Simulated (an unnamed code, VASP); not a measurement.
**One calculation of Rb2Ag, two programs**

Contents of POSCAR:

```
Rb2Ag
1.0
    5.2448411967      0.0000000000      0.0000000000
   -2.6224205983      4.5421657151      0.0000000000
    0.0000000000      0.0000000000      4.1406645189
Rb Ag
2 1
Direct
    0.3333333333      0.6666666667      0.5000000000
    0.6666666667      0.3333333333      0.5000000000
    0.0000000000      0.0000000000      0.0000000000
```

Contents of INCAR.step1:

```
ALGO = Normal ; EDIFF = 1E-5
EDIFFG = -0.005 ; ENCUT = 550
GGA = PE ; GGA_COMPAT = False
IBRION = 2 ; ISIF = 3
ISMEAR = 0 ; LASPH = True
LCHARG = False ; LREAL = False
LWAVE = True ; NELM = 120
NELMIN = 4 ; NSW = 100
PREC = Accurate ; SIGMA = 0.1
```

INCAR.step2

```
ALGO = Normal ; EDIFF = 1E-7
EDIFFG = -0.04 ; ENCUT = 550
GGA_COMPAT = False ; IBRION = 2
ISIF = 3 ; ISMEAR = 0
ISTART = 1 ; LASPH = True
LCHARG = False ; LMIXTAU = True
LREAL = False ; LWAVE = False
METAGGA = R2SCAN ; NELM = 120
NELMIN = 4 ; NSW = 90
PREC = Accurate ; SIGMA = 0.1
```

Contents of KPOINTS:

```
k-points
0
Gamma
  6 6 4
```

Input for the unnamed code:

```yaml
crystal:
  lattice:
    - [5.2448411967, 0.0, 0.0]
    - [-2.6224205983, 4.5421657151, 0.0]
    - [0.0, 0.0, 4.1406645189]
  atoms:
    - { symbol: Rb, position: [0.3333333333, 0.6666666667, 0.5] }
    - { symbol: Rb, position: [0.6666666667, 0.3333333333, 0.5] }
    - { symbol: Ag, position: [0.0, 0.0, 0.0] }
basis:
  ecutwfc: 500
kpoints:
  mp_grid: { grid: [6, 6, 4] }
hamiltonian:
  xc: r2scan
scf:
  occupations: { method: gaussian, width: 0.1 }
  lower_state_search: "off"
output:
  forces: true
  stress: true
  eigenvalues: true
relax:
  adjacent_minimum: "off"
  f_tol: 0.04
  max_steps: 70
  cell: { stress_tol: 0.4 }
```

Alike in both runs: task relaxation of cell and atoms; functional r2SCAN; k mesh 6 × 6 × 4; occupations gaussian, width 0.1 eV; no spin polarisation.

```csv
,VASP,unnamed code
version,VASP 6.6.1,unnamed code
potentials or method,"VASP PAW PBE potentials, release 64 (Rb_sv, Ag)","scalar-relativistic, plane waves, PAW"
plane-wave cutoff (eV),550,500
valence electrons in the cell,29,37
```

```csv
,VASP,unnamed code,unnamed code less VASP
"gap on the k mesh at the Fermi level, each at its own relaxed structure (eV)",none,none,-
relaxed volume (Å³/atom),45.61,44.79,-0.821
relaxed length of the cell vector where the two differ most in proportion (Å),4.202,4.171,-0.0312
```

VASP's potentials were made for PBE, not for r2SCAN. A gap of «none» marks a metal or a gap that the smearing closes. VASP's potentials hold 29 valence electrons a cell and the unnamed code's 37, so a difference there can come from the potentials and not from the codes.

The k mesh is coarse, so the values compare programs but aren't converged. Noted on VASP's run: the volume moved by over 15 %.

Run times:

- unnamed code: 60 s of wall time on 1 thread of an Arm Neoverse V1, started by `dft run input.yaml --threads 1 --pin off --max-ram 2560MiB --backend cpu --events-out ev --progress --plain --runs-dir out`.

Each run was timed once on a shared host, so it is rough. The unnamed code's time covers its whole relaxation, of 6 steps. The unnamed code was a development build. These times show the scale of the cost.
